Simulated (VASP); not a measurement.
A run of VASP 6.6.1:

Contents of INCAR:

```
SYSTEM = Sn8O15
PREC     = Accurate       ! precision mode
ENCUT    = 520            ! plane-wave cutoff, eV
EDIFF    = 1E-6           ! SCF threshold, eV
ISMEAR   = -1             ! smearing method
SIGMA    = 0.01           ! smearing width, eV
LREAL    = .False.        ! projectors in reciprocal space
LASPH    = .True.         ! aspherical terms in the spheres
NELM     = 120            ! most SCF steps
ALGO     = Normal         ! electronic algorithm
ISIF     = 2              ! what is computed and relaxed
LWAVE    = .False.        ! write WAVECAR
LCHARG   = .False.        ! write CHGCAR
GGA      = PE             ! functional
NELECT   = 203.0        
NBANDS   = 118            ! bands
GGA_COMPAT= .False.
```

File KPOINTS:

```
Automatic mesh
0
Gamma
  1 1 1
  0.25 0.25 0.25
```

File POSCAR:

```
Sn8O15
1.0
    4.8274600300      4.8274600300      0.0000000000
   -4.8274600300      4.8274600300      0.0000000000
    0.0000000000      0.0000000000      6.4759066800
Sn O
8 15
Direct
    0.0152614091      0.4990256109      0.2682075118
    0.5016832078      0.0004061777      0.2472778982
    0.0030455159     -0.0005607118     -0.0007425780
    0.5002103596      0.5005201763      0.0000500257
   -0.0193631091      0.5004606764      0.7578513629
    0.5018832935      0.0000466282      0.7503270551
   -0.0001150863      0.0001651849      0.4973567475
    0.4719923962      0.5001498370      0.4996077122
    0.0011859078      0.8080994914      0.2503905352
    0.4998470787      0.3018071176      0.2419811720
    0.0037885021      0.1901788835      0.2494320691
    0.4960008170      0.6985038345      0.2434359505
    0.3065312738      0.0001110058     -0.0016918816
    0.8085432338      0.5013456757      0.0154162046
    0.1926042663      0.4997948849     -0.0083793092
    0.6981420674      0.0006939807     -0.0008785311
    0.0043967235      0.8065878397      0.7462595910
    0.5048665059      0.3026337149      0.7561452692
    0.0036543019      0.1940519823      0.7465707099
    0.5040261514      0.6976877486      0.7565642140
    0.3076963613      0.0011289706      0.4991758387
    0.7905999071      0.5025430914      0.5088187989
    0.6942244236     -0.0001950556      0.4986124247
```

Potentials or basis: VASP PAW PBE potentials, release 64 (Sn_d, O).

Run with:

```console
$ cat potpaw_PBE.64/Sn_d/POTCAR potpaw_PBE.64/O/POTCAR > POTCAR
$ mpirun -np 1 vasp_std > vasp.out
```

Hardware: 1 thread of Intel(R) Xeon(R) Platinum 8375C CPU @ 2.90GHz (Ice Lake), with other jobs on the host.

Task: How long does it take, and how much memory?

Result: It took 6.6 min on 1 thread of Intel(R) Xeon(R) Platinum 8375C CPU @ 2.90GHz (Ice Lake), with other jobs on the host, peak memory 0.37 GiB. Counts: scf iterations 16, k points 4.
